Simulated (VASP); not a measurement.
Crystal: MgZr2O3.

```
CELL_PARAMETERS angstrom
3.27000 0.00000 0.00000
-1.63500 2.83190 0.00000
0.00000 0.00000 8.03000
ATOMIC_POSITIONS crystal
Mg 0.00000 0.00000 0.00000
Zr 0.66667 0.33333 0.66670
Zr 0.33333 0.66667 0.33330
O 0.33333 0.66667 0.83330
O 0.66667 0.33333 0.16670
O 0.00000 0.00000 0.50000
```

* Program: VASP 6.6.1
* Task: relaxation of cell and atoms
* Functional: PBE
* Potentials or basis: VASP PAW PBE potentials, release 64 (Mg, Zr_sv, O)
* Cutoff: 600 eV
* k mesh: 4 × 4 × 2
* Occupations: gaussian, width 0.15 eV
* Spin: no spin polarisation

At the start: pressure -8.0 GPa; volume 12.39 Å³/atom.

**Question.** How do energy, volume and symmetry change on relaxing?

**Answer.** Over 10 steps the energy falls by 101.0 meV/atom and the volume is 11.47 Å³/atom (-7.5 %); space group P-3m1 (No. 164, to 0.1 Å) before and after.

Step by step:
```
step  energy change (eV)  largest force (eV/Å)  pressure (GPa)  volume (Å³)
   1              0.0000                1.9257           -8.02        74.36
   2             -0.4523                0.9234            6.07        67.88
   3             -0.4664                1.1031            3.38        68.72
   4             -0.5536                0.7765           -1.00        70.00
   5             -0.5536                0.7771           -1.01        70.00
   6             -0.5968                0.2114           -1.27        69.64
   7             -0.6027                0.0438           -1.27        69.47
   8             -0.6032                0.0694           -1.26        69.42
   9             -0.6047                0.0730            1.41        68.38
  10             -0.6062                0.0251            0.28        68.81
```

Final structure:
```xyz
6
Lattice="3.1477 0.0000 0.0000 -1.5738 2.7259 0.0000 0.0000 0.0000 8.0199" Properties=species:S:1:pos:R:3 pbc="T T T"
Mg    3.1477    0.0000    0.0000
Zr    1.5738    0.9086    5.3180
Zr    0.0000    1.8173    2.7019
O     0.0000    1.8173    6.8555
O     1.5738    0.9086    1.1644
O     3.1477    0.0000    4.0100
```

Caveat: the k points lie up to 0.58 Å⁻¹ apart in the final cell.

Run time: the PBE cell relaxation behind this (6 atoms in its input) took 6.3 min on one MPI rank of Intel Xeon 8259CL. Command: `mpirun -np 1 vasp_std > vasp.out`. The host was shared with other jobs, which can slow a run.
